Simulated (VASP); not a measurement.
The system is W.

```xyz
1
Lattice="-1.5900 1.5900 1.5900 1.5900 -1.5900 1.5900 1.5900 1.5900 -1.5900" Properties=species:S:1:pos:R:3 pbc="T T T"
W     0.0000    0.0000    0.0000
```

```yaml
Program: VASP 6.6.1
Task: relaxation of cell and atoms
Functional: PBEsol
Potentials_or_basis: VASP PAW PBE potentials, release 64 (W_sv)
Cutoff: 600 eV
k_mesh: 32 × 32 × 32
Occupations: gaussian, width 0.3 eV
Spin: no spin polarisation
```

At the start: pressure -6.9 GPa; volume 16.08 Å³/atom.

Problem. Where does the relaxation end?

Solution. Over 4 steps the energy falls by 7.7 meV/atom and the volume is 15.73 Å³/atom (-2.2 %); space group Im-3m (No. 229, to 0.1 Å) before and after.

The path:
```tsv
step	energy change (eV)	largest force (eV/Å)	pressure (GPa)	volume (Å³)
1	0.0000	0.0000	-6.86	16.08
2	0.0981	0.0000	30.34	14.53
3	-0.0077	0.0000	-0.27	15.74
4	-0.0077	0.0000	-0.01	15.73
```

Final structure:
```yaml
crystal:
  lattice:
    - [-1.57831, 1.57831, 1.57831]
    - [1.57831, -1.57831, 1.57831]
    - [1.57831, 1.57831, -1.57831]
  atoms:
    - { symbol: W, position: [0.00000, 0.00000, 0.00000] }
```

Caveat: so wide a smearing shifts energies and pressures; the PAW data sets were made with another functional, which shifts forces and pressure a little.

Time and hardware: the PBEsol cell relaxation behind this took 3.5 min of wall time on one MPI rank of Intel Xeon 6975P-C (Granite Rapids). Command: `mpirun -np 1 vasp_std > vasp.out`. The host was shared with other jobs.
